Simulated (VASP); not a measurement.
Input of a VASP 6.6.1 run:

INCAR

```
ALGO = Normal
EDIFF = 1E-6
ENCUT = 500
GGA = PE
GGA_COMPAT = F
ISIF = 2
ISMEAR = 0
LASPH = T
LCHARG = F
LREAL = F
LWAVE = F
NBANDS = 15
NELM = 120
PREC = Accurate
SIGMA = 0.05
```

The input KPOINTS:

```
k-points
0
Gamma
  4 4 4
```

The input POSCAR:

```
RaSe
1.0
    0.0000000000      3.7936292455      3.7936292455
    3.7936292455      0.0000000000      3.7936292455
    3.7936292455      3.7936292455      0.0000000000
Ra Se
1 1
Direct
    0.0000000000      0.0000000000      0.0000000000
    0.2500000000      0.2500000000      0.2500000000
```

Potentials or basis: VASP PAW PBE potentials, release 64 (Ra_sv, Se).

Command:

```sh
$ cat potpaw_PBE.64/Ra_sv/POTCAR potpaw_PBE.64/Se/POTCAR > POTCAR
$ mpirun -np 1 vasp_std > vasp.out
```

Question: Estimate the pressure.

Answer: -0.5 GPa.

Question: What does it give for the band gap on the k mesh?

Answer: 1.96 eV (least direct gap 2.54 eV).

Caveat: spin-orbit coupling is left out, which moves the levels of the heavy elements. A k mesh can miss the band edges.

The PBE single point behind this (2 atoms in its input) took 23 s on one MPI rank of Intel Xeon Platinum 8259CL (Skylake/Cascade Lake). The host was shared, so the time is rough.
